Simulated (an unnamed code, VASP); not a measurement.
**MnO: VASP beside the unnamed code**

```
Mn O
1.0
     0.00000    2.22200    2.22200
     2.22200    0.00000    2.22200
     2.22200    2.22200    0.00000
Mn O
1 1
Direct
  0.00000 0.00000 0.00000
  0.50000 0.50000 0.50000
```

Alike in both runs: task single point; functional PBE-based global hybrid with a share of 0.35 of exact exchange; k mesh 8 × 8 × 8; occupations gaussian, width 0.05 eV; collinear spin.

```csv
,VASP,unnamed code
version,VASP 6.6.1,unnamed code
potentials or method,"VASP PAW PBE potentials, release 64 (Mn_pv, O)","scalar-relativistic, plane waves, PAW"
plane-wave cutoff (eV),520,420
valence electrons in the cell,19,21
```

|  | VASP | unnamed code | unnamed code less VASP |
| --- | --- | --- | --- |
| gap on the k mesh at the Fermi level (eV) | 3.10 | 3.09 | -0.003 |
| least direct gap on the mesh (eV) | 5.70 | 5.70 | -0.003 |
| pressure (GPa) | 0.5 | -0.1 | -0.66 |
| net moment per atom (μB) | 2.50 | 2.50 | -0.001 |
| size of the moment on the site where the two differ most (μB) | 4.61 | 4.34 | -0.275 |

VASP's potentials were made for PBE, not for PBE-based global hybrid. Site moments also hang on the region over which each program counts them. VASP's potentials hold 19 valence electrons a cell and the unnamed code's 21, so a difference there can come from the potentials and not from the codes. The unnamed code's warnings: stability check not made, stress exchange threshold loose, stress scf threshold loose.

Time and hardware:

|  | VASP | unnamed code |
| --- | --- | --- |
| wall time | not given | 28 s |
| run on | 4 cores (one MPI rank each) | 4 threads |
| processor | Intel Xeon Platinum 8375C (Ice Lake) | Arm Neoverse V2 |
| launch command | `mpirun -np 4 vasp_std > vasp.out` | `dft run input.yaml --threads 4 --pin off --max-ram 8192MiB --backend cpu --events-out ev --progress --plain --runs-dir out` |

Each run was timed once on a host shared with other jobs, which can slow it. A run may also have computed things that aren't shown. The unnamed code was a development build. These times show the scale of the cost.
